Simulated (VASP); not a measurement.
# Ga (Fm-3m) in VASP: further runs

The runs below take Ga through electric field gradients, with PBE.

Everything below comes from runs of VASP 6.6.1. Logs are shortened: lines on timing, memory, paths and dates and some standing lists are left out, and cuts for length are marked.

## 1. The cell of the first run

It takes space group Fm-3m (No. 225, cubic). Conventional cell: a = 4.206 Å, b = 4.206 Å, c = 4.206 Å, α = 90.00°, β = 90.00°, γ = 90.00°. Ga (site symmetry m-3m) has 12 Ga at 2.97 Å within 3.9 Å.

## 2. Electric field gradients, PBE (volume scaled by 0.98)

Input file INCAR:

```
ALGO = Normal
EDIFF = 1E-8
ENCUT = 520
GGA = PE
ISIF = 2
ISMEAR = -1
LASPH = T
LCHARG = F
LEFG = T
LREAL = F
LWAVE = F
NBANDS = 12
NELM = 60
PREC = Accurate
SIGMA = 0.05
```

Input file KPOINTS:

```
k-points
0
Gamma
  17 17 17
```

Input file POSCAR:

```
Ga
1.0
    0.0000000000      2.1032046148      2.1032046148
    2.1032046148      0.0000000000      2.1032046148
    2.1032046148      2.1032046148      0.0000000000
Ga
1
Direct
    0.0000000000      0.0000000000      0.0000000000
```

Potentials or basis: VASP PAW PBE potentials, release 64 (Ga_d).

Command:

```
cat potpaw_PBE.64/Ga_d/POTCAR > POTCAR
mpirun -np 1 vasp_std > vasp.out
```

OUTCAR:

```text
EDIFF = 1E-8
   ENCUT = 520
   GGA = PE
   ISIF = 2
   ISMEAR = -1
   LASPH = T
   LREAL = F
   NELM = 60
   PREC = Accurate

 ion  position               nearest neighbor table
   1  0.000  0.000  0.000-

  LATTYP: Found a face centered cubic cell.
 ALAT       =     4.2064092296

  Lattice vectors:

 A1 = (   0.0000000000,   2.1032046148,   2.1032046148)
 A2 = (   2.1032046148,   0.0000000000,   2.1032046148)
 A3 = (   2.1032046148,   2.1032046148,   0.0000000000)

Analysis of symmetry for initial positions (statically):
=====================================================================
 Subroutine PRICEL returns:
 Original cell was already a primitive cell.

 Routine SETGRP: Setting up the symmetry group for a
 face centered cubic supercell.

 Subroutine GETGRP returns: Found 48 space group operations
 (whereof 48 operations were pure point group operations)
 out of a pool of 48 trial point group operations.

The static configuration has the point symmetry O_h .

Analysis of symmetry for dynamics (positions and initial velocities):
=====================================================================
 Subroutine PRICEL returns:
 Original cell was already a primitive cell.

 Routine SETGRP: Setting up the symmetry group for a
 face centered cubic supercell.

 Subroutine GETGRP returns: Found 48 space group operations
 (whereof 48 operations were pure point group operations)
 out of a pool of 48 trial point group operations.

The dynamic configuration has the point symmetry O_h .

 Subroutine INISYM returns: Found 48 space group operations
 (whereof 48 operations are pure point group operations),
 and found     1 'primitive' translations

----------------------------------------------------------------------------------------

                                     Primitive cell

  volume of cell :      18.6069

  direct lattice vectors                    reciprocal lattice vectors
     0.000000000  2.103204615  2.103204615    -0.237732457  0.237732457  0.237732457
     2.103204615  0.000000000  2.103204615     0.237732457 -0.237732457  0.237732457
     2.103204615  2.103204615  0.000000000     0.237732457  0.237732457 -0.237732457

  length of vectors
     2.974380491  2.974380491  2.974380491     0.411764694  0.411764694  0.411764694
[... 123 lines left out ...]
  free energy    TOTEN  =        -2.88681347 eV

  energy without entropy =       -2.88382668  energy(sigma->0) =       -2.88532008

 E-fermi :   5.6901     XC(G=0): -11.0889

 val. band max:        5.6472025400   @ k =   0.3529   0.0000   0.0000
 cond. band min:       5.6955491584   @ k =  -0.3529   0.4118   0.0588
 fundamental gap:      0.0483466184
 Fermi energy:         5.6900616087

 k-point     1 :       0.0000    0.0000    0.0000
  band No.  band energies     occupation
      1      -9.2236      2.00000
      2      -9.2236      2.00000
      3      -9.2236      2.00000
      4      -9.0990      2.00000
      5      -9.0990      2.00000
      6      -5.4627      2.00000
      7      18.0622      0.00000
      8      18.0622      0.00000
      9      18.0622      0.00000
     10      21.5985      0.00000
     11      21.8906      0.00000
     12      21.8906      0.00000
[... 331 lines left out ...]
 k-point    24 :      -0.1176    0.0588    0.0000
  band No.  band energies     occupation
      1      -9.2336      2.00000
      2      -9.2015      2.00000
      3      -9.1987      2.00000
      4      -9.1102      2.00000
      5      -9.0906      2.00000
      6      -4.8914      2.00000
      7      13.8822      0.00000
      8      15.6333      0.00000
      9      18.0418      0.00000
     10      20.6150      0.00000
     11      22.5323      0.00000
     12      23.9292      0.00000

 [... further k-points ...]

------------------------ aborting loop because EDIFF is reached ----------------------------------------

  FORCE on cell =-STRESS in cart. coord.  units (eV):
  Direction    XX          YY          ZZ          XY          YZ          ZX
  --------------------------------------------------------------------------------------
  -------------------------------------------------------------------------------------
  Total        0.1268246      0.1268246      0.1268246     -0.0000000     -0.0000000     -0.0000000
  in kB       10.9204240     10.9204240     10.9204240     -0.0000000     -0.0000000     -0.0000000
  external PRESSURE =      10.9204240 kB  Pullay stress =       0.0000000 kB

 VOLUME and BASIS-vectors are now :
 -----------------------------------------------------------------------------
  energy-cutoff  :      520.00
  volume of cell :       18.61
      direct lattice vectors                 reciprocal lattice vectors
     0.000000000  2.103204615  2.103204615    -0.237732457  0.237732457  0.237732457
     2.103204615  0.000000000  2.103204615     0.237732457 -0.237732457  0.237732457
     2.103204615  2.103204615  0.000000000     0.237732457  0.237732457 -0.237732457

 POSITION                                       TOTAL-FORCE (eV/Angst)
 -----------------------------------------------------------------------------------
      0.00000      0.00000      0.00000         0.000000      0.000000      0.000000
 -----------------------------------------------------------------------------------
    total drift:                               -0.000000      0.000000     -0.000000

  FREE ENERGIE OF THE ION-ELECTRON SYSTEM (eV)
  ---------------------------------------------------
  free  energy   TOTEN  =        -2.8868134728 eV

  energy  without entropy=       -2.8838266773  energy(sigma->0) =       -2.88532008

 Electric field gradients (V/A^2)
---------------------------------------------------------------------
 ion       V_xx      V_yy      V_zz      V_xy      V_xz      V_yz
---------------------------------------------------------------------
   1       0.000     0.000     0.000     0.002     0.002     0.002
---------------------------------------------------------------------

 Electric field gradients after diagonalization (V/A^2)
 (convention: |V_zz| > |V_xx| > |V_yy|)
----------------------------------------------------------------------
 ion       V_xx      V_yy      V_zz     asymmetry (V_yy - V_xx)/ V_zz
----------------------------------------------------------------------
   1      -0.002    -0.002     0.005       0.000
----------------------------------------------------------------------

           NMR quadrupolar parameters

 Cq : quadrupolar parameter    Cq=e*Q*V_zz/h
 eta: asymmetry parameters     (V_yy - V_xx)/ V_zz
 Q  : nuclear electric quadrupole moment in mb (millibarn)
----------------------------------------------------------------------
 ion       Cq(MHz)       eta       Q (mb)
----------------------------------------------------------------------
   1       0.000       0.000       1.000
----------------------------------------------------------------------
```

Wall time 23 s (1 thread of Intel Xeon Platinum 8488C (Sapphire Rapids), shared host); peak memory 0.16 GiB.

Results:

* Free energy: -2.8868 eV
* Pressure: 1.1 GPa

Levels at points of the mesh, in eV from the Fermi level:
```
           k point  band 4  band 5  band 6  band 7  band 8  band 9
(0.00, 0.00, 0.00)  -14.79  -14.79  -11.15   12.37   12.37   12.37
```

Caveat: the cell differs from its parent crystal (volume scaled by 0.98); without QUAD_EFG the Cq values of the log hold for a quadrupole moment of 1 mb, not for the nuclei.

## 3. Electric field gradients, PBE

This run uses another cell than the first one, of 18.99 Å³/atom, 1.020 times its volume.

Input file INCAR:

```
SYSTEM = Ga
PREC = Accurate ; ENCUT = 520
EDIFF = 1E-8 ; ISMEAR = -1
SIGMA = 0.05 ; LREAL = .FALSE.
LASPH = .TRUE. ; NELM = 100
ALGO = Normal ; ISIF = 2
LWAVE = .FALSE. ; LCHARG = .FALSE.
GGA = PE ; LEFG = .TRUE.
NBANDS = 12
```

Input file KPOINTS:

```
regular mesh
0
G
  17 17 17
  0 0 0
```

Input file POSCAR:

```
Ga
1.0
    0.0000000000      2.1174158879      2.1174158879
    2.1174158879      0.0000000000      2.1174158879
    2.1174158879      2.1174158879      0.0000000000
Ga
1
Direct
    0.0000000000      0.0000000000      0.0000000000
```

Potentials or basis: VASP PAW PBE potentials, release 64 (Ga_d).

Command:

```
cat potpaw_PBE.64/Ga_d/POTCAR > POTCAR
mpirun -np 1 vasp_std > vasp.out
```

OUTCAR:

```text
SYSTEM = Ga
   PREC = Accurate
   ENCUT = 520
   EDIFF = 1E-8
   ISMEAR = -1
   LREAL = .FALSE.
   LASPH = .TRUE.
   NELM = 100
   ISIF = 2
   GGA = PE

 ion  position               nearest neighbor table
   1  0.000  0.000  0.000-

  LATTYP: Found a face centered cubic cell.
 ALAT       =     4.2348317758

  Lattice vectors:

 A1 = (   0.0000000000,   2.1174158879,   2.1174158879)
 A2 = (   2.1174158879,   0.0000000000,   2.1174158879)
 A3 = (   2.1174158879,   2.1174158879,   0.0000000000)

Analysis of symmetry for initial positions (statically):
=====================================================================
 Subroutine PRICEL returns:
 Original cell was already a primitive cell.

 Routine SETGRP: Setting up the symmetry group for a
 face centered cubic supercell.

 Subroutine GETGRP returns: Found 48 space group operations
 (whereof 48 operations were pure point group operations)
 out of a pool of 48 trial point group operations.

The static configuration has the point symmetry O_h .

Analysis of symmetry for dynamics (positions and initial velocities):
=====================================================================
 Subroutine PRICEL returns:
 Original cell was already a primitive cell.

 Routine SETGRP: Setting up the symmetry group for a
 face centered cubic supercell.

 Subroutine GETGRP returns: Found 48 space group operations
 (whereof 48 operations were pure point group operations)
 out of a pool of 48 trial point group operations.

The dynamic configuration has the point symmetry O_h .
[... 159 lines left out ...]
      7      17.6489      0.00000
      8      17.6489      0.00000
      9      17.6489      0.00000
     10      21.2989      0.00000
     11      21.5214      0.00000
     12      21.5214      0.00000
[... 331 lines left out ...]
 k-point    24 :      -0.1176    0.0588    0.0000
  band No.  band energies     occupation
      1      -9.4029      2.00000
      2      -9.3726      2.00000
      3      -9.3698      2.00000
      4      -9.2859      2.00000
      5      -9.2673      2.00000
      6      -4.9335      2.00000
      7      13.5635      0.00000
      8      15.2889      0.00000
      9      17.6241      0.00000
     10      20.2611      0.00000
     11      22.1490      0.00000
     12      23.4907      0.00000

 [... further k-points ...]

------------------------ aborting loop because EDIFF is reached ----------------------------------------

  FORCE on cell =-STRESS in cart. coord.  units (eV):
  Direction    XX          YY          ZZ          XY          YZ          ZX
  --------------------------------------------------------------------------------------
  -------------------------------------------------------------------------------------
  Total        0.0097643      0.0097643      0.0097643      0.0000000      0.0000000      0.0000000
  in kB        0.8239579      0.8239579      0.8239579      0.0000000      0.0000000      0.0000000
  external PRESSURE =       0.8239579 kB  Pullay stress =       0.0000000 kB

 VOLUME and BASIS-vectors are now :
 -----------------------------------------------------------------------------
  energy-cutoff  :      520.00
  volume of cell :       18.99
      direct lattice vectors                 reciprocal lattice vectors
     0.000000000  2.117415888  2.117415888    -0.236136889  0.236136889  0.236136889
     2.117415888  0.000000000  2.117415888     0.236136889 -0.236136889  0.236136889
     2.117415888  2.117415888  0.000000000     0.236136889  0.236136889 -0.236136889

 POSITION                                       TOTAL-FORCE (eV/Angst)
 -----------------------------------------------------------------------------------
      0.00000      0.00000      0.00000         0.000000     -0.000000      0.000000
 -----------------------------------------------------------------------------------
    total drift:                               -0.000000      0.000000      0.000000

  FREE ENERGIE OF THE ION-ELECTRON SYSTEM (eV)
  ---------------------------------------------------
  free  energy   TOTEN  =        -2.8881881677 eV

  energy  without entropy=       -2.8851829701  energy(sigma->0) =       -2.88668557

 Electric field gradients (V/A^2)
---------------------------------------------------------------------
 ion       V_xx      V_yy      V_zz      V_xy      V_xz      V_yz
---------------------------------------------------------------------
   1      -0.000    -0.000    -0.000     0.002     0.002     0.002
---------------------------------------------------------------------

 Electric field gradients after diagonalization (V/A^2)
 (convention: |V_zz| > |V_xx| > |V_yy|)
----------------------------------------------------------------------
 ion       V_xx      V_yy      V_zz     asymmetry (V_yy - V_xx)/ V_zz
----------------------------------------------------------------------
   1      -0.002    -0.002     0.004       0.000
----------------------------------------------------------------------

           NMR quadrupolar parameters

 Cq : quadrupolar parameter    Cq=e*Q*V_zz/h
 eta: asymmetry parameters     (V_yy - V_xx)/ V_zz
 Q  : nuclear electric quadrupole moment in mb (millibarn)
----------------------------------------------------------------------
 ion       Cq(MHz)       eta       Q (mb)
----------------------------------------------------------------------
   1       0.000       0.000       1.000
----------------------------------------------------------------------
```

OSZICAR:

```text
N       E                     dE             d eps       ncg     rms          rms(c)
DAV:   1     0.431041022881E+02    0.43104E+02   -0.66859E+03  4280   0.189E+03
DAV:   2    -0.773776998918E+00   -0.43878E+02   -0.42362E+02  4176   0.261E+02
DAV:   3    -0.289610432973E+01   -0.21223E+01   -0.21176E+01  4616   0.455E+01
DAV:   4    -0.291446812720E+01   -0.18364E-01   -0.18362E-01  4544   0.450E+00
DAV:   5    -0.291468400314E+01   -0.21588E-03   -0.21587E-03  4812   0.467E-01    0.815E-01
DAV:   6    -0.289361721759E+01    0.21067E-01   -0.32877E-02  4900   0.363E+00    0.416E-01
DAV:   7    -0.288871623353E+01    0.49010E-02   -0.64503E-03  5808   0.133E+00    0.114E-01
DAV:   8    -0.288818369762E+01    0.53254E-03   -0.60389E-04  4768   0.446E-01    0.886E-03
DAV:   9    -0.288818790888E+01   -0.42113E-05   -0.61721E-06  5724   0.364E-02    0.311E-03
DAV:  10    -0.288818831707E+01   -0.40819E-06   -0.22588E-07  4644   0.716E-03    0.365E-04
DAV:  11    -0.288818819854E+01    0.11854E-06   -0.65997E-09  3456   0.133E-03    0.101E-04
DAV:  12    -0.288818816429E+01    0.34243E-07   -0.10118E-09  2804   0.414E-04    0.104E-05
DAV:  13    -0.288818816774E+01   -0.34456E-08   -0.24705E-10  2492   0.185E-04
   1 F= -.28881882E+01 E0= -.28866856E+01  d E =-.300520E-02
```

It took 23 s on 1 thread of Intel Xeon Platinum 8488C (Sapphire Rapids), shared host; peak memory 0.16 GiB.

Results:

```yaml
Free_energy: -2.8882 eV
Pressure: 0.1 GPa
```

Caveat: without QUAD_EFG the Cq values of the log hold for a quadrupole moment of 1 mb, not for the nuclei.

(Continued in part 2 of 2.)
